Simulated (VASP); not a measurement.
Runs of VASP 6.6.1 on Hf2Si. Symmetry: I4/mcm, No. 140, tetragonal system. Conventional cell: a = 6.551 Å, b = 6.551 Å, c = 5.166 Å, α = 90.00°, β = 90.00°, γ = 90.00°. Within 3.7 Å of Hf (site symmetry m2m) lie 4 Si at 2.79 Å and 11 Hf at 2.90 to 3.50 Å. Within 3.4 Å of Si (site symmetry 422) lie 2 Si at 2.58 Å and 8 Hf at 2.79 Å. 

```csv
smearing,further INCAR settings,gap on the mesh (eV),pressure (GPa),largest force (eV/Å)
fermi-dirac 0.1 eV,ALGO = Fast; EDIFF = 1e-06; NBANDS = 33,none,(a),0.06
fermi-dirac 0.3 eV,ALGO = Fast; EDIFF = 1e-06; NBANDS = 33,none,-1.9,0.25
fermi-dirac 0.2 eV,ALGO = Fast; EDIFF = 1e-07; NBANDS = 33,none,-2.3,0.15
fermi-dirac 0.01 eV,ALGO = Fast; EDIFF = 1e-06; NBANDS = 33,none,-2.6,0.04
```

Alike in all rows: task single point; level PBEsol; potentials or basis VASP PAW PBE potentials, release 64 (Hf_pv, Si); no spin polarisation; cell as given; k mesh 10 × 10 × 10; cutoff (eV) 520.

Task: Fill in the values left out.

Result: (a) -2.5.

Caveats: the PAW data sets were made with another functional, which shifts forces and pressure a little; spin-orbit coupling is left out, which moves the levels of the heavy elements; so wide a smearing shifts energies and pressures (at least some runs).

A k mesh can miss the band edges, and the runs leave out spin-orbit coupling on Hf.

A gap of «none» marks levels without a gap at the run's occupations.

Timing: 4 timed runs behind this (PBEsol single point; inputs of 6 atoms) took 12 to 15 min of wall time each, on one MPI rank of Intel Xeon 8259CL. Launch command: `mpirun -np 1 vasp_std > vasp.out`. The hosts were shared, so the times are rough.
